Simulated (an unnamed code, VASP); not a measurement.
**Two plane-wave programs on Be4TeSe3**

```
CELL_PARAMETERS angstrom
-0.04191 0.01309 -6.19937
-0.02356 -6.56500 0.01375
-7.56208 -0.02722 -0.05084
ATOMIC_POSITIONS crystal
Be 0.62697 0.17931 0.48816
Be 0.14309 0.34542 0.23477
Be 0.12612 0.33731 0.75633
Be 0.61506 0.13723 0.00830
Be 0.10129 0.84556 0.50418
Be 0.64030 0.66787 0.76785
Be 0.12283 0.81714 0.00625
Be 0.62959 0.66646 0.23456
Te 0.99980 0.17079 0.98713
Te 0.49525 0.82809 0.50984
Se 0.00025 0.18429 0.51488
Se 0.50331 0.33269 0.24955
Se 0.48128 0.34252 0.73921
Se 0.00113 0.67909 0.74161
Se 0.50337 0.81975 0.01007
Se 0.01034 0.64649 0.24732
```

Change from the starting cell: cell x1, atoms moved at random (sigma 0.1 Å) and cell strained at random (1.5 %), then relaxed without symmetry.

Alike in both runs: task relaxation of cell and atoms; functional PBE; k mesh 2 × 2 × 2; occupations gaussian, width 0.1 eV; no spin polarisation.

|  | VASP | unnamed code |
| --- | --- | --- |
| version | VASP 6.6.1 | unnamed code |
| potentials or method | VASP PAW PBE potentials, release 64 (Be, Te, Se) | scalar-relativistic, plane waves, PAW |
| plane-wave cutoff (eV) | 600 | 420 |
| valence electrons in the cell | 64 | 144 |

The unnamed code gave:

| Property | Result |
| --- | --- |
| gap on the k mesh at the Fermi level, each at its own relaxed structure (eV) | 2.87 |
| relaxed volume (Å³/atom) | 18.65 |
| relaxed length of the cell vector where the two differ most in proportion (Å) | 6.457 |

What did VASP give for the same quantities?

gap on the k mesh at the Fermi level, each at its own relaxed structure (eV): 2.86; relaxed volume (Å³/atom): 18.69; relaxed length of the cell vector where the two differ most in proportion (Å): 6.463.

VASP's potentials hold 64 valence electrons a cell and the unnamed code's 144, so a difference there can come from the potentials and not from the codes.

The k mesh is coarse, so the values compare programs but aren't converged. Neither program's run includes spin-orbit coupling.

Cost of the runs:

- unnamed code: 58 s of wall time on 1 thread of an Intel Xeon Platinum 8488C (Sapphire Rapids), started by `dft run input.yaml --threads 1 --pin off --max-ram 2560MiB --backend cpu --events-out ev --progress --plain --runs-dir out`.

Each run was timed once on a host shared with other jobs, which can slow it. The unnamed code's time covers its whole relaxation, of 5 steps. The unnamed code was a development build.
